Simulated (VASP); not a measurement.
Runs of VASP 6.6.1 on CdSe. The typed cell holds 4 atoms: a = 4.340 Å, b = 4.340 Å, c = 7.078 Å, α = 90.00°, β = 90.00°, γ = 120.00°. 

```csv
level,potentials or basis,k mesh,cutoff (eV),smearing,gap on the mesh (eV),pressure (GPa),largest force (eV/Å)
r2SCAN,"VASP PAW PBE potentials, release 64 (Cd, Se)",7 × 7 × 4,550,fermi-dirac 0.01 eV,1.09,0.2,0.12
PBE,"VASP PAW PBE potentials, release 64 (Cd, Se)",7 × 7 × 4,500,gaussian 0.01 eV,(a),1.7,0.12
LDA,"VASP PAW LDA potentials, release 64 (Cd, Se)",7 × 7 × 4,500,fermi-dirac 0.01 eV,0.36,-2.7,0.11
PBE,"VASP PAW PBE potentials, release 64 (Cd, Se)",6 × 6 × 4,500,fermi-dirac 0.01 eV,(b),1.7,0.12
```

Alike in all rows: task single point; no spin polarisation; cell as given.

**Question.** Fill in the values left out.

**Answer.** (a) 0.61; (b) 0.60.

Caveats: semilocal functionals underestimate gaps, and a narrow one can read as zero (at least some runs); the PAW data sets were made with another functional, which shifts forces and pressure a little (at least some runs).

A k mesh can miss the band edges, and the runs leave out spin-orbit coupling on Cd, Se.

Wall time of the runs with 4 atoms in the input: LDA single point, 3 min; PBE single point (2 runs), 3 to 3.4 min each; r2SCAN single point, 15 min. They ran on one MPI rank of Intel Xeon 8259CL. Launch command: `mpirun -np 1 vasp_std > vasp.out`. The times give a sense of scale, and aren't a controlled comparison. The hosts were shared, so the times are rough.
